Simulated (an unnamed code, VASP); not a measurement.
## GaSbH2 in VASP and in the unnamed code

Contents of INCAR:

```
SYSTEM = GaSbH2
PREC = Accurate
ENCUT = 400
EDIFF = 1E-6
ISMEAR = 0
SIGMA = 0.05
LREAL = .False.
LASPH = .True.
NELM = 120
ALGO = Normal
ISIF = 2
LWAVE = .False.
LCHARG = .False.
LDIPOL = .True.
IDIPOL = 3
DIPOL = 0.5 0.5 0.288
GGA = PE
IVDW = 12
NBANDS = 18
GGA_COMPAT = .False.
NELMDL = -8
```

File KPOINTS:

```
regular mesh
0
Gamma
  6 6 1
  0 0 0
```

POSCAR

```
GaSbH2
1.0
    4.3491655207      0.0000000000      0.0000000000
   -2.1745827604      3.7664878262      0.0000000000
    0.0000000000      0.0000000000     18.7051453226
Ga Sb H
1 1 2
Direct
    0.3333333333      0.6666666667      0.2515428371
    0.6666666667      0.3333333333      0.2138449037
    0.3374496503      0.6687261707      0.3440307579
   -0.3374496503      0.3312738293      0.3440307579
```

Input for the unnamed code:

```yaml
crystal:
  lattice:
    - [4.3491655207, 0.0, 0.0]
    - [-2.1745827604, 3.7664878262, 0.0]
    - [0.0, 0.0, 18.7051453226]
  atoms:
    - { symbol: Ga, position: [0.3333333333, 0.6666666667, 0.2515428371] }
    - { symbol: Sb, position: [0.6666666667, 0.3333333333, 0.2138449037] }
    - { symbol: H, position: [0.3374496503, 0.6687261707, 0.3440307579] }
    - { symbol: H, position: [-0.3374496503, 0.3312738293, 0.3440307579] }
basis:
  ecutwfc: 420
kpoints:
  mp_grid: { grid: [6, 6, 1] }
hamiltonian:
  xc: pbe
  pseudopotentials: { kind: paw, paw: { folder: soft_1 } }
  dispersion: d3bj
scf:
  occupations: { method: gaussian, width: 0.05 }
output:
  forces: true
  eigenvalues: true
efield:
  axis: 3
  dipole_correction: true
  ramp_width: 0.04
```

Alike in both runs: task single point; functional PBE; dispersion D3(BJ); k mesh 6 × 6 × 1; occupations gaussian, width 0.05 eV; no spin polarisation.

|  | VASP | unnamed code |
| --- | --- | --- |
| version | VASP 6.6.1 | unnamed code |
| potentials or method | VASP PAW PBE potentials, release 64 (Ga_d, Sb, H), cutoff 400 eV | scalar-relativistic, plane waves, PAW |
| valence electrons in the cell | 20 | 30 |

VASP gave:

- gap on the k mesh at the Fermi level (eV): none
- rms of the force components (eV/Å): 1.152

Which values does the unnamed code return?

gap on the k mesh at the Fermi level (eV): none; rms of the force components (eV/Å): 1.155.

Atom by atom the forces differ by 0.005 eV/Å (rms over components). A gap of «none» marks a metal or a gap that the smearing closes. VASP's potentials hold 20 valence electrons a cell and the unnamed code's 30, so a difference there can come from the potentials and not from the codes. The unnamed code's warnings: structure snapped to symmetry.

Neither program's run includes spin-orbit coupling.

Run times:

- unnamed code: 8.8 s of wall time on 1 thread of an Arm Neoverse V1, started by `dft run input.yaml --threads 1 --pin off --max-ram 3072MiB --backend cpu --events-out ev --progress --plain --runs-dir out`.

Each time is that of a single run on a shared host, so it is rough. A time includes anything else that the run computed. The unnamed code was a development build.
